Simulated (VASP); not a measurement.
# Cr (P-1) in VASP: notebook

Runs on Cr. Level: PBE. Tasks: single point.

All numbers are computed with VASP 6.6.1; they aren't measurements. Logs are shortened: lines on timing, memory, paths and dates and some standing lists are left out, and cuts for length are marked.

### 1 The cell of the first run

The typed cell holds 1 atom: a = 2.564 Å, b = 2.575 Å, c = 2.614 Å, α = 60.73°, β = 61.16°, γ = 60.86°.

### 2 Single point, PBE, collinear spin, ferromagnetic start

The input, INCAR:

```
SYSTEM = Cr
ALGO = Normal
EDIFF = 1E-7
ENCUT = 520
GGA = PE
ISIF = 2
ISMEAR = -1
ISPIN = 2
LASPH = .TRUE.
LCHARG = .FALSE.
LMAXMIX = 4
LORBIT = 11
LREAL = .FALSE.
LWAVE = .FALSE.
MAGMOM = 3
NBANDS = 16
NELM = 150
NUPDOWN = 3.0
PREC = Accurate
SIGMA = 0.05
```

The input, KPOINTS:

```
k-points
0
G
  10 10 10
  0 0 0
```

The input, POSCAR:

```
Cr
1.0
   -0.0174283700      1.8156326700      1.8106573700
    1.8310089900     -0.0170405700      1.8102695700
    1.8558983200      1.8401342100     -0.0419299100
Cr
1
Direct
    0.0000000000      0.0000000000      0.0000000000
```

Potentials or basis: VASP PAW PBE potentials, release 64 (Cr_pv).

Run with:

```bash
$ cat potpaw_PBE.64/Cr_pv/POTCAR > POTCAR
$ mpirun -np 1 vasp_std > vasp.out
```

OUTCAR:

```text
SYSTEM = Cr
   EDIFF = 1E-7
   ENCUT = 520
   GGA = PE
   ISIF = 2
   ISMEAR = -1
   ISPIN = 2
   LASPH = .TRUE.
   LORBIT = 11
   LREAL = .FALSE.
   NELM = 150
   NUPDOWN = 3.0
   PREC = Accurate

 ion  position               nearest neighbor table
   1  0.000  0.000  0.000-

  LATTYP: Found a triclinic cell.
 ALAT       =     4.4579143179
 B/A-ratio  =     0.5752097813
 C/A-ratio  =     0.5884016498
 COS(alpha) =     0.0026486038
 COS(beta)  =     0.3043724544
 COS(gamma) =     0.8580110302

  Lattice vectors:

 A1 = (  -1.8384699500,  -3.6557668800,  -1.7687274600)
 A2 = (   0.0174283700,  -1.8156326700,  -1.8106573700)
 A3 = (  -0.0248893300,  -1.8571747800,   1.8521994800)

Analysis of symmetry for initial positions (statically):
=====================================================================
 Subroutine PRICEL returns:
 Original cell was already a primitive cell.

 Routine SETGRP: Setting up the symmetry group for a
 triclinic supercell.

 Subroutine GETGRP returns: Found  2 space group operations
 (whereof  2 operations were pure point group operations)
 out of a pool of  2 trial point group operations.

The static configuration has the point symmetry S_2 .

Analysis of symmetry for dynamics (positions and initial velocities):
=====================================================================
 Subroutine PRICEL returns:
 Original cell was already a primitive cell.

 Routine SETGRP: Setting up the symmetry group for a
 triclinic supercell.

 Subroutine GETGRP returns: Found  2 space group operations
 (whereof  2 operations were pure point group operations)
 out of a pool of  2 trial point group operations.

The dynamic configuration has the point symmetry S_2 .

Analysis of structural, dynamic, and magnetic symmetry:
=====================================================================
 Subroutine PRICEL returns:
 Original cell was already a primitive cell.

 Routine SETGRP: Setting up the symmetry group for a
 triclinic supercell.

 Subroutine GETGRP returns: Found  2 space group operations
 (whereof  2 operations were pure point group operations)
 out of a pool of  2 trial point group operations.

The overall configuration has the point symmetry S_2 .

 Subroutine INISYM returns: Found  2 space group operations
[... 104 lines left out ...]
   TEBEG  =    0.0;   TEEND  =   0.0 temperature during run
   PSTRESS=    0.0 pullay stress
   NELECT =      12.0000    total number of electrons
   NUPDOWN=       3.0000    fix difference up-down
   EMIN   =  10.00;   EMAX   =-10.00  energy-range for DOS
   EFERMI =   0.00;   METHOD = LEGACY
   ISMEAR =    -1;   SIGMA  =   0.05  broadening in eV -4-tet -1-fermi 0-gaus
   EFERMI_NEDOS =   21; number of points for ismear=-14 and -15
   IALGO  =     38    algorithm
   IMIX   =      4    mixing-type and parameters
     AMIX     =   0.40;   BMIX     =  1.00
     AMIX_MAG =   1.60;   BMIX_MAG =  1.00
  volume/ion in A,a.u.               =      12.46        84.05
  Fermi-wavevector in a.u.,A,eV,Ry     =   1.616903  3.055504 35.570735  2.614375
  Thomas-Fermi vector in A             =   2.711414
   LORBIT       =     11    0 simple, 1 ext, 2 COOP (PROOUT), +10 PAW based schemes
   GGA     = PE    functional components
   LHFCALC =     F    Hartree Fock is set to
   AEXX    =    0.0000 exact exchange contribution
   IVDW    =     0    specifies the selected vdW correction
   LEPSILON=     F    determine dielectric tensor
   LRPA    =     F    only Hartree local field effects (RPA)
 spin polarized calculation
  energy-cutoff  :      520.00
  volume of cell :       12.46
 maximum number of plane-waves:       345
   NGX =  9   NGY =  9   NGZ =  9

 number of electron      11.9999996 magnetization       2.9999999

 Free energy of the ion-electron system (eV)
  ---------------------------------------------------
  ext. energy  EPLUGINS =         0.00000000
  ---------------------------------------------------
  free energy    TOTEN  =        -8.14213622 eV

  energy without entropy =       -8.13184135  energy(sigma->0) =       -8.13698879

 E-fermi :   9.5049     XC(G=0): -13.0838

 val. band max:       11.1633724823   @ k =   0.4000   0.0000   0.4000
 cond. band min:       9.5070530773   @ k =   0.0000  -0.2000   0.4000
 fundamental gap:     -1.6563194050
 Fermi energy:        11.2021831805

 spin component 1

 k-point     1 :       0.0000    0.0000    0.0000
  band No.  band energies     occupation
      1     -33.0943      1.00000
      2     -33.0689      1.00000
      3     -33.0510      1.00000
      4       1.7725      1.00000
      5       8.6773      1.00000
      6       8.8515      1.00000
[... 435 lines left out ...]
      5       7.8955      1.00000
      6       8.1706      1.00000
[... 8 lines left out ...]
     15      37.4471      0.00000
     16      39.3825      0.00000

 [... further k-points ...]

 spin component 2

 k-point     1 :       0.0000    0.0000    0.0000
  band No.  band energies     occupation
      1     -30.4165      1.00000
      2     -30.4054      1.00000
      3     -30.3963      1.00000
      4       3.1459      1.00000
      5      11.0170      0.00000
      6      11.1920      0.00000
[... 435 lines left out ...]
      5       9.9002      0.00037
      6      10.4504      0.00000
[... 8 lines left out ...]
     15      38.7568      0.00000
     16      41.0778      0.00000

 [... further k-points ...]

------------------------ aborting loop because EDIFF is reached ----------------------------------------

  FORCE on cell =-STRESS in cart. coord.  units (eV):
  Direction    XX          YY          ZZ          XY          YZ          ZX
  --------------------------------------------------------------------------------------
  -------------------------------------------------------------------------------------
  Total        2.4507452      2.5575714      2.5989945     -0.0605580      0.3172669      0.3119047
  in kB      315.2498450    328.9913658    334.3197854     -7.7898325     40.8114046     40.1216324
  external PRESSURE =     326.1869988 kB  Pullay stress =       0.0000000 kB

 VOLUME and BASIS-vectors are now :
 -----------------------------------------------------------------------------
  energy-cutoff  :      520.00
  volume of cell :       12.46
      direct lattice vectors                 reciprocal lattice vectors
    -0.017428370  1.815632670  1.810657370    -0.267390350  0.275902865  0.273050868
     1.831008990 -0.017040570  1.810269570     0.273617217 -0.269738007  0.273112875
     1.855898320  1.840134210 -0.041929910     0.266363859  0.268711517 -0.266886010

 POSITION                                       TOTAL-FORCE (eV/Angst)
 -----------------------------------------------------------------------------------
      0.00000      0.00000      0.00000        -0.000000      0.000000      0.000000
 -----------------------------------------------------------------------------------
    total drift:                                0.000000      0.000000      0.000000

  FREE ENERGIE OF THE ION-ELECTRON SYSTEM (eV)
  ---------------------------------------------------
  free  energy   TOTEN  =        -8.1421362225 eV

  energy  without entropy=       -8.1318413498  energy(sigma->0) =       -8.13698879

 total charge

# of ion       s       p       d       tot
------------------------------------------
    1        0.423   6.324   4.222  10.968

 magnetization (x)

# of ion       s       p       d       tot
------------------------------------------
    1        0.012   0.130   2.617   2.758
```

Wall time 83 s (1 thread of Intel Xeon 6975P-C (Granite Rapids), shared host); peak memory 0.25 GiB.

Results:

```yaml
Free_energy: -8.1421 eV
Pressure: 32.6 GPa
Net_moment: 3.00 μB per cell
Site_moments: Cr +2.76 μB
Valence_electrons_inside_the_program's_atomic_spheres: Cr 10.97
```

Caveat: the cell stands under pressure; the total moment is fixed, so each spin has its own Fermi level and the state may be an excited one.

(Continued in part 2 of 2.)
